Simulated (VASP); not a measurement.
# In2SiS (P-6m2) in VASP: a series of runs

The runs below take In2SiS through single point, with PBE.

All numbers are computed with VASP 6.6.1; they aren't measurements. Logs are shortened: lines on timing, memory, paths and dates and some standing lists are left out, and cuts for length are marked.

### 1 The cell of the first run

It takes space group P-6m2 (No. 187, hexagonal). Conventional cell: a = 3.830 Å, b = 3.830 Å, c = 7.162 Å, α = 90.00°, β = 90.00°, γ = 120.00°. In (site symmetry 3m) has 3 Si at 2.84 Å and 3 S at 2.85 Å and 8 In at 3.56 to 3.83 Å within 3.9 Å. Within 3.9 Å of Si (site symmetry -6m2) lie 6 In at 2.84 Å and 6 Si at 3.83 Å. S (site symmetry -6m2) has 6 In at 2.85 Å and 6 S at 3.83 Å within 3.9 Å.

The cell was generated, and may not be a known phase.

### 2 Single point, PBE

The input, INCAR:

```
PREC = Accurate
ENCUT = 500
EDIFF = 1E-6
ISMEAR = 0
SIGMA = 0.15
LREAL = False
LASPH = True
NELM = 120
ALGO = Normal
ISIF = 2
LWAVE = False
LCHARG = False
GGA = PE
NBANDS = 26
GGA_COMPAT = False
```

The input, KPOINTS:

```
Automatic mesh
0
Gamma
  4 4 3
```

The input, POSCAR:

```
In2SiS
1.0
    3.8302065412      0.0000000027      0.0000000000
   -1.9151032729      3.3170561651      0.0000000000
    0.0000000000      0.0000000000      7.1619635519
In Si S
2 1 1
Direct
    0.0000000000      0.0000000000      0.2482992063
    0.0000000000      0.0000000000      0.7517007937
    0.6666666667      0.3333333333      0.0000000000
    0.3333333333      0.6666666667      0.5000000000
```

Potentials or basis: VASP PAW PBE potentials, release 64 (In_d, Si, S).

On the command line:

```
$ cat potpaw_PBE.64/In_d/POTCAR potpaw_PBE.64/Si/POTCAR potpaw_PBE.64/S/POTCAR > POTCAR
$ mpirun -np 1 vasp_std > vasp.out
```

OUTCAR:

```text
PREC = Accurate
   ENCUT = 500
   EDIFF = 1E-6
   ISMEAR = 0
   LREAL = False
   LASPH = True
   NELM = 120
   ISIF = 2
   GGA = PE

 ion  position               nearest neighbor table
   1  0.000  0.000  0.248-   3 2.84   3 2.84   3 2.84   4 2.85   4 2.85   4 2.85   2 3.56   2 3.61

   2  0.000  0.000  0.752-   3 2.84   3 2.84   3 2.84   4 2.85   4 2.85   4 2.85   1 3.56   1 3.61

   3  0.667  0.333  0.000-   1 2.84   2 2.84   1 2.84   2 2.84   1 2.84   2 2.84
   4  0.333  0.667  0.500-   1 2.85   2 2.85   1 2.85   2 2.85   1 2.85   2 2.85

  LATTYP: Found a hexagonal cell.
 ALAT       =     3.8302065412
 C/A-ratio  =     1.8698635373

  Lattice vectors:

 A1 = (   3.8302065412,   0.0000000027,   0.0000000000)
 A2 = (  -1.9151032729,   3.3170561651,   0.0000000000)
 A3 = (   0.0000000000,   0.0000000000,   7.1619635519)

Analysis of symmetry for initial positions (statically):
=====================================================================
 Subroutine PRICEL returns:
 Original cell was already a primitive cell.

 Routine SETGRP: Setting up the symmetry group for a
 hexagonal supercell.

 Subroutine GETGRP returns: Found 12 space group operations
 (whereof 12 operations were pure point group operations)
 out of a pool of 24 trial point group operations.

The static configuration has the point symmetry D_3h.

Analysis of symmetry for dynamics (positions and initial velocities):
=====================================================================
 Subroutine PRICEL returns:
 Original cell was already a primitive cell.

 Routine SETGRP: Setting up the symmetry group for a
 hexagonal supercell.

 Subroutine GETGRP returns: Found 12 space group operations
 (whereof 12 operations were pure point group operations)
 out of a pool of 24 trial point group operations.

The dynamic configuration has the point symmetry D_3h.

 Subroutine INISYM returns: Found 12 space group operations
 (whereof 12 operations are pure point group operations),
 and found     1 'primitive' translations

----------------------------------------------------------------------------------------

                                     Primitive cell

  volume of cell :      90.9928

  direct lattice vectors                    reciprocal lattice vectors
     3.830206541  0.000000003  0.000000000     0.261082526  0.150736067  0.000000000
    -1.915103273  3.317056165  0.000000000    -0.000000000  0.301472134  0.000000000
     0.000000000  0.000000000  7.161963552     0.000000000  0.000000000  0.139626513

  length of vectors
     3.830206541  3.830206541  7.161963552     0.301472134  0.301472134  0.139626513

  position of ions in fractional coordinates (direct lattice)
     0.000000000  0.000000000  0.248299206
     0.000000000  0.000000000  0.751700794
     0.666666667  0.333333333  0.000000000
     0.333333333  0.666666667  0.500000000

  ion indices of the primitive-cell ions
   primitive index   ion index
                 1           1
                 2           2
                 3           3
                 4           4

----------------------------------------------------------------------------------------

 KPOINTS: Automatic mesh

Automatic generation of k-mesh.
 Grid dimensions read from file:
 generate k-points for:    4    4    3

 Generating k-lattice:

  Cartesian coordinates                     Fractional coordinates (reciprocal lattice)
     0.065270632  0.037684017  0.000000000     0.250000000 -0.000000000  0.000000000
    -0.000000000  0.075368033  0.000000000    -0.000000000  0.250000000  0.000000000
     0.000000000  0.000000000  0.046542171     0.000000000  0.000000000  0.333333333

  Length of vectors
     0.075368033  0.075368033  0.046542171

  Shift w.r.t. Gamma in fractional coordinates (k-lattice)
     0.000000000  0.000000000  0.000000000

 Subroutine IBZKPT returns following result:
 ===========================================

 Found      8 irreducible k-points:

 Following reciprocal coordinates:
            Coordinates               Weight
  0.000000  0.000000  0.000000      1.000000
  0.250000 -0.000000  0.000000      6.000000
  0.500000 -0.000000  0.000000      3.000000
  0.250000  0.250000  0.000000      6.000000
  0.000000  0.000000  0.333333      2.000000
  0.250000 -0.000000  0.333333     12.000000
  0.500000 -0.000000  0.333333      6.000000
  0.250000  0.250000  0.333333     12.000000
   k-points           NKPTS =      8   k-points in BZ     NKDIM =      8   number of bands    NBANDS=     26
   number of dos      NEDOS =    301   number of ions     NIONS =      4
   total plane-waves  NPLWV =  42336
   dimension x,y,z NGX =    28 NGY =   28 NGZ =   54
   dimension x,y,z NGXF=    56 NGYF=   56 NGZF=  108
   ions per type =               2   1   1
   NGX,Y,Z   is equivalent  to a cutoff of  12.15, 12.15, 12.53 a.u.
   NGXF,Y,Z  is equivalent  to a cutoff of  24.31, 24.31, 25.07 a.u.
 SYSTEM =  unknown system
   PREC   = accura    normal or accurate (medium, high low for compatibility)
   ISTART =      0    job   : 0-new  1-cont  2-samecut
   ICHARG =      2    charge: 1-file 2-atom 10-const
   ISPIN  =      1    spin polarized calculation?
   LNONCOLLINEAR =      F non collinear calculations
   LSORBIT =      F    spin-orbit coupling
   LASPH  =      T    aspherical Exc in radial PAW
   ENCUT  =  500.0 eV  36.75 Ry    6.06 a.u.   6.98  6.98 13.06*2*pi/ulx,y,z
   NELM   =    120;   NELMIN=  2; NELMDL= -5     # of ELM steps
   EDIFF  = 0.1E-05   stopping-criterion for ELM
   LREAL  =      F    real-space projection
   EDIFFG = 0.1E-04   stopping-criterion for IOM
   NSW    =      0    number of steps for IOM
   IBRION =     -1    ionic relax: 0-MD 1-quasi-New 2-CG
   NFREE  =      0    steps in history (QN), initial steepest desc. (CG)
   ISIF   =      2    stress and relaxation
   ISYM   =      2    0-nonsym 1-usesym 2-fastsym
   POTIM  = 0.5000    time-step for ionic-motion
   TEBEG  =    0.0;   TEEND  =   0.0 temperature during run
   PSTRESS=    0.0 pullay stress
   NELECT =      36.0000    total number of electrons
   NUPDOWN=      -1.0000    fix difference up-down
   EMIN   =  10.00;   EMAX   =-10.00  energy-range for DOS
   EFERMI =   0.00;   METHOD = LEGACY
   ISMEAR =     0;   SIGMA  =   0.15  broadening in eV -4-tet -1-fermi 0-gaus
   EFERMI_NEDOS =   21; number of points for ismear=-14 and -15
   IALGO  =     38    algorithm
   IMIX   =      4    mixing-type and parameters
     AMIX     =   0.40;   BMIX     =  1.00
     AMIX_MAG =   1.60;   BMIX_MAG =  1.00
  volume/ion in A,a.u.               =      22.75       153.51
  Fermi-wavevector in a.u.,A,eV,Ry     =   1.201821  2.271113 19.651913  1.444375
  Thomas-Fermi vector in A             =   2.337620
   LORBIT       =      0    0 simple, 1 ext, 2 COOP (PROOUT), +10 PAW based schemes
   GGA     = PE    functional components
   LHFCALC =     F    Hartree Fock is set to
   AEXX    =    0.0000 exact exchange contribution
   IVDW    =     0    specifies the selected vdW correction
   LEPSILON=     F    determine dielectric tensor
   LRPA    =     F    only Hartree local field effects (RPA)
 non-spin polarized calculation
 Gauss-broadening in eV      SIGMA  =   0.15
  energy-cutoff  :      500.00
  volume of cell :       90.99
 maximum number of plane-waves:      2324
 NGX is ok and might be reduce to    28
   NGX = 13   NGY = 13   NGZ = 27

 number of electron      36.0000023 magnetization

 Free energy of the ion-electron system (eV)
  ---------------------------------------------------
  ext. energy  EPLUGINS =         0.00000000
  ---------------------------------------------------
  free energy    TOTEN  =       -14.53855019 eV

  energy without entropy =      -14.52781409  energy(sigma->0) =      -14.53318214

 E-fermi :   7.0597     XC(G=0): -10.0300

 val. band max:        6.7863623795   @ k =   0.2500   0.2500   0.3333
 cond. band min:       7.0639453686   @ k =   0.5000  -0.0000   0.0000
 fundamental gap:      0.2775829891
 Fermi energy:         7.0597267757

 k-point     1 :       0.0000    0.0000    0.0000
  band No.  band energies     occupation
      1      -7.8826      2.00000
      2      -7.8176      2.00000
      3      -7.8176      2.00000
      4      -7.7774      2.00000
      5      -7.7774      2.00000
      6      -7.7498      2.00000
[... 18 lines left out ...]
     25      12.6604      0.00000
     26      12.6604      0.00000

 k-point     2 :       0.2500   -0.0000    0.0000
  band No.  band energies     occupation
      1      -7.9879      2.00000
      2      -7.8538      2.00000
      3      -7.8061      2.00000
      4      -7.8042      2.00000
      5      -7.7712      2.00000
      6      -7.7361      2.00000
[... 18 lines left out ...]
     25      13.2120      0.00000
     26      13.7158      0.00000

 k-point     3 :       0.5000   -0.0000    0.0000
  band No.  band energies     occupation
      1      -8.1084      2.00000
      2      -7.8410      2.00000
      3      -7.8368      2.00000
      4      -7.8122      2.00000
      5      -7.7785      2.00000
      6      -7.7416      2.00000
[... 18 lines left out ...]
     25      12.8844      0.00000
     26      14.9142      0.00000

 k-point     4 :       0.2500    0.2500    0.0000
  band No.  band energies     occupation
      1      -8.0611      2.00000
      2      -7.8621      2.00000
      3      -7.8285      2.00000
      4      -7.7972      2.00000
      5      -7.7633      2.00000
      6      -7.7455      2.00000
[... 18 lines left out ...]
     25      13.4042      0.00000
     26      13.6648      0.00000

 k-point     5 :       0.0000    0.0000    0.3333
  band No.  band energies     occupation
      1      -7.8348      2.00000
      2      -7.8050      2.00000
      3      -7.8050      2.00000
      4      -7.7851      2.00000
      5      -7.7851      2.00000
      6      -7.7429      2.00000
[... 18 lines left out ...]
     25      12.0311      0.00000
     26      12.7352      0.00000

 k-point     6 :       0.2500   -0.0000    0.3333
  band No.  band energies     occupation
      1      -7.9570      2.00000
      2      -7.8322      2.00000
      3      -7.8055      2.00000
      4      -7.7865      2.00000
      5      -7.7603      2.00000
      6      -7.7505      2.00000
[... 18 lines left out ...]
     25      13.1546      0.00000
     26      13.2693      0.00000

 k-point     7 :       0.5000   -0.0000    0.3333
  band No.  band energies     occupation
      1      -8.0663      2.00000
      2      -7.8770      2.00000
      3      -7.8083      2.00000
      4      -7.7895      2.00000
      5      -7.7683      2.00000
      6      -7.7506      2.00000
[... 18 lines left out ...]
     25      13.5538      0.00000
     26      13.6549      0.00000

 k-point     8 :       0.2500    0.2500    0.3333
  band No.  band energies     occupation
      1      -8.0308      2.00000
      2      -7.8561      2.00000
      3      -7.8108      2.00000
      4      -7.7797      2.00000
      5      -7.7722      2.00000
      6      -7.7540      2.00000
[... 18 lines left out ...]
     25      13.1900      0.00000
     26      14.0692      0.00000

------------------------ aborting loop because EDIFF is reached ----------------------------------------

  FORCE on cell =-STRESS in cart. coord.  units (eV):
  Direction    XX          YY          ZZ          XY          YZ          ZX
  --------------------------------------------------------------------------------------
  -------------------------------------------------------------------------------------
  Total       -0.1464415     -0.1464415      0.1264943     -0.0000000      0.0000000      0.0000000
  in kB       -2.5785036     -2.5785036      2.2272773     -0.0000000      0.0000000      0.0000000
  external PRESSURE =      -0.9765766 kB  Pullay stress =       0.0000000 kB

 VOLUME and BASIS-vectors are now :
 -----------------------------------------------------------------------------
  energy-cutoff  :      500.00
  volume of cell :       90.99
      direct lattice vectors                 reciprocal lattice vectors
     3.830206541  0.000000003  0.000000000     0.261082526  0.150736067  0.000000000
    -1.915103273  3.317056165  0.000000000    -0.000000000  0.301472134  0.000000000
     0.000000000  0.000000000  7.161963552     0.000000000  0.000000000  0.139626513

 POSITION                                       TOTAL-FORCE (eV/Angst)
 -----------------------------------------------------------------------------------
      0.00000      0.00000      1.77831        -0.000000     -0.000000      0.025318
      0.00000      0.00000      5.38365         0.000000      0.000000     -0.025318
      1.91510      1.10569      0.00000         0.000000      0.000000      0.000000
     -0.00000      2.21137      3.58098         0.000000      0.000000      0.000000
 -----------------------------------------------------------------------------------
    total drift:                                0.000000     -0.000000      0.000000

  FREE ENERGIE OF THE ION-ELECTRON SYSTEM (eV)
  ---------------------------------------------------
  free  energy   TOTEN  =       -14.5385501859 eV

  energy  without entropy=      -14.5278140857  energy(sigma->0) =      -14.53318214
```

It took 20 s on 1 thread of Intel Xeon 8259CL, shared host; peak memory 0.19 GiB.

What came out:

| Item | Value |
| --- | --- |
| Free energy | -14.5386 eV |
| Pressure | -0.1 GPa |
| Largest force | 0.025 eV/Å |
| Band gap on the k mesh | zero (bands 18 and 19 overlap by 2.66 eV) |

Forces on the atoms (eV/Å):
```
In   0.000  0.000  0.025
In   0.000  0.000 -0.025
Si   0.000  0.000  0.000
S    0.000  0.000  0.000
```

Levels at points of the mesh, in eV from the Fermi level:
```csv
k point,band 14,band 15,band 16,band 17,band 18,band 19,band 20,band 21
"(0.00, 0.00, 0.00)",-2.20,-2.07,-2.07,-1.51,1.27,1.27,3.20,4.66
"(0.50, 0.00, 0.00)",-4.95,-4.77,-3.95,-3.02,0.00,0.10,1.32,2.06
```

Caveat: the k points lie up to 0.47 Å⁻¹ apart, too coarse for converged energies and pressures of a metal; spin-orbit coupling is left out, which moves the levels of the heavy elements.

(Continued in part 2 of 2.)

The gap in the log of VASP goes by the Fermi energy; the results here count the filled bands.